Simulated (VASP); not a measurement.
Input of a VASP 6.6.1 run:

File INCAR:

```
PREC = Accurate
ENCUT = 520
EDIFF = 1E-6
ISMEAR = 0
SIGMA = 0.05
LREAL = False
LASPH = True
NELM = 150
ALGO = Fast
ISIF = 2
LWAVE = False
LCHARG = False
ISPIN = 2
MAGMOM = 0 7 0 0
LORBIT = 11
LMAXMIX = 6
GGA = PS
NBANDS = 34
```

File KPOINTS:

```
Automatic mesh
0
Gamma
  6 6 6
```

File POSCAR:

```
CmTlO2
1.0
    1.9109593520      1.1032928964      6.9375116657
   -1.9109593520      1.1032928964      6.9375116657
    0.0000000000     -2.2065857926      6.9375116657
Tl Cm O
1 1 2
Direct
    0.5000000000      0.5000000000      0.5000000000
    0.0000000000      0.0000000000      0.0000000000
    0.2667000000      0.2667000000      0.2667000000
    0.7333000000      0.7333000000      0.7333000000
```

Potentials or basis: VASP PAW PBE potentials, release 64 (Tl_d, Cm, O).

The run is started by

```console
$ cat potpaw_PBE.64/Tl_d/POTCAR potpaw_PBE.64/Cm/POTCAR potpaw_PBE.64/O/POTCAR > POTCAR
$ mpirun -np 1 vasp_std > vasp.out
```

Predict the site moments.

Tl +0.00; Cm +6.72; O -0.01 μB.

What does it give for the largest force?

1.941 eV/Å.

Stress tensor (GPa, compression positive):
```
-15.25   0.00   0.00
  0.00 -15.25   0.00
  0.00   0.00 -16.12
```

Caveat: the magnetic or orbital state may not be the lowest; the cell stands under tension; the PAW data sets were made with another functional, which shifts forces and pressure a little.

Run time: the PBEsol single point behind this (4 atoms in its input) took 22 min of wall time on one MPI rank of Intel Xeon Platinum 8559C (Emerald Rapids). The host was shared with other jobs.
